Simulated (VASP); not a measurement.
Input of a VASP 6.6.1 run:

The input INCAR:

```
SYSTEM = Au
  PREC = Accurate
  ENCUT = 500
  EDIFF = 1E-7
  ISMEAR = -1
  SIGMA = 0.05
  LREAL = .False.
  LASPH = .True.
  NELM = 120
  ALGO = Normal
  ISIF = 3
  LWAVE = .False.
  LCHARG = .False.
  GGA = PS
  IBRION = 2
  NSW = 80
  EDIFFG = -0.02
  GGA_COMPAT = .False.
  NELMIN = 4
```

The input KPOINTS:

```
regular mesh
0
Gamma
  6 6 6
  0 0 0
```

Contents of POSCAR:

```
Au
1.0
    4.0700000000      0.0000000000      0.0000000000
    0.0000000000      4.0700000000      0.0000000000
    0.0000000000      0.0000000000      4.0700000000
Au
4
Direct
    0.0000000000      0.0000000000      0.0000000000
    0.0000000000      0.5000000000      0.5000000000
    0.5000000000      0.0000000000      0.5000000000
    0.5000000000      0.5000000000      0.0000000000
```

Potentials or basis: VASP PAW PBE potentials, release 64 (Au).

The run is started by

```console
$ cat potpaw_PBE.64/Au/POTCAR > POTCAR
$ mpirun -np 1 vasp_std > vasp.out
```

(1) What does it give for the relaxed volume?

(2) What does it give for the space group after relaxing (to 0.1 Å)?

(3) Predict the relaxed cell.

(4) What does it give for the band gap on the k mesh?

Results:

(1) 17.01 Å³/atom.

(2) Fm-3m (No. 225).

(3) a = 4.082 Å, b = 4.082 Å, c = 4.082 Å, α = 90.00°, β = 90.00°, γ = 90.00°.

(4) zero (bands 22 and 23 overlap by 2.16 eV).

Caveat: the PAW data sets were made with another functional, which shifts forces and pressure a little; spin-orbit coupling is left out, which moves the levels of the heavy elements.

Cost: the PBEsol cell relaxation behind this (4 atoms in its input) needed 45 s (wall time) on one MPI rank of Intel Xeon (Emerald Rapids). The host was shared, so the time is rough.
